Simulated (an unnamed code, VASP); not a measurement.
## Re in VASP and in the unnamed code

```
Re
1.0
     2.84891    0.00000    0.00000
    -1.42446    2.46723    0.00000
     0.00000    0.00000    4.48422
Re
2
Direct
  0.33333 0.66667 0.19581
  0.66667 0.33333 0.80419
```

Change from the starting cell: mode 4 frozen in at -0.243 Å, equal normal strain along x and y +0.0267.

Alike in both runs: task single point; functional PBE; k mesh 18 × 18 × 10; occupations gaussian, width 0.15 eV; no spin polarisation.

|  | VASP | unnamed code |
| --- | --- | --- |
| version | VASP 6.6.1 | unnamed code |
| potentials or method | VASP PAW PBE potentials, release 64 (Re) | scalar-relativistic, plane waves, PAW |
| plane-wave cutoff (eV) | 520 | 420 |
| valence electrons in the cell | 14 | 30 |

The unnamed code gave:

* gap on the k mesh at the Fermi level (eV): none
* pressure (GPa): 19.4
* traceless stress, the component that is largest in VASP (GPa): 12.68
* rms of the force components (eV/Å): 3.742

Which values does VASP return?

gap on the k mesh at the Fermi level (eV): none; pressure (GPa): 18.5; traceless stress, the component that is largest in VASP (GPa): 11.53; rms of the force components (eV/Å): 3.575.

Atom by atom the forces differ by 0.167 eV/Å (rms over components). A gap of «none» marks a metal or a gap that the smearing closes. With one functional, cell and mesh, what is left measures potentials, basis and numerics. VASP's potentials hold 14 valence electrons a cell and the unnamed code's 30, so a difference there can come from the potentials and not from the codes.

Neither program's run includes spin-orbit coupling.

Cost of the runs:

|  | VASP | unnamed code |
| --- | --- | --- |
| wall time | not given | 8.8 s |
| run on | 1 core | 1 thread |
| processor | Intel Xeon 6975P-C (Granite Rapids) | Arm Neoverse V1 |
| launch command | `mpirun -np 1 vasp_std > vasp.out` | `dft run input.yaml --threads 1 --pin off --max-ram 2048MiB --backend cpu --events-out ev --progress --plain --runs-dir out` |

Each run was timed once on a shared host, so it is rough. A run may also have computed things that aren't shown. The unnamed code was a development build.
